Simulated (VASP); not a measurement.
**RaSi2: single point with PBE**

RaSi2:

```xyz
3
Lattice="4.6174 0.0000 0.0000 -2.3087 3.9988 0.0000 0.0000 0.0000 5.5244" Properties=species:S:1:pos:R:3 pbc="T T T"
Ra    0.0000    0.0000    0.0000
Si    0.0000    2.6659    2.7622
Si    2.3087    1.3329    2.7622
```

```
Program                : VASP 6.6.1
Task                   : single point
Functional             : PBE
Potentials or basis    : VASP PAW PBE potentials, release 64 (Ra_sv, Si)
Cutoff                 : 500 eV
k mesh                 : 4 × 4 × 4
Occupations            : gaussian, width 0.05 eV
Spin                   : no spin polarisation
Dipole correction      : no
Further INCAR settings : ALGO = Normal; EDIFF = 1e-06; NBANDS = 16
```

* Pressure: -6.3 GPa
* Band gap on the k mesh: zero (bands 9 and 10 overlap by 0.37 eV)

Stress tensor (GPa, compression positive):
```
-6.39  0.00  0.00
 0.00 -6.39  0.00
 0.00  0.00 -6.00
```

Levels at points of the mesh, in eV from the Fermi level:
```csv
k point,band 5,band 6,band 7,band 8,band 9,band 10,band 11,band 12,band 13,band 14
"(0.00, 0.00, 0.00)",-9.27,-2.23,-1.53,-1.53,-1.53,-0.29,2.00,2.00,3.40,3.78
"(0.50, 0.00, 0.00)",-7.58,-6.52,-2.20,-1.56,-0.73,0.57,1.53,3.14,3.55,5.16
"(0.00, 0.00, 0.50)",-8.62,-3.38,-2.13,-1.39,-1.39,1.23,1.23,2.29,2.45,2.60
"(0.50, 0.00, 0.50)",-7.87,-6.19,-2.46,-1.20,-0.86,0.14,3.40,3.89,5.06,5.20
```

It took 44 s on 1 thread of Intel Xeon 8259CL, with other jobs on the host, peak memory 0.23 GiB.

Caveat: the k points lie up to 0.39 Å⁻¹ apart; spin-orbit coupling is left out, which moves the levels of the heavy elements.
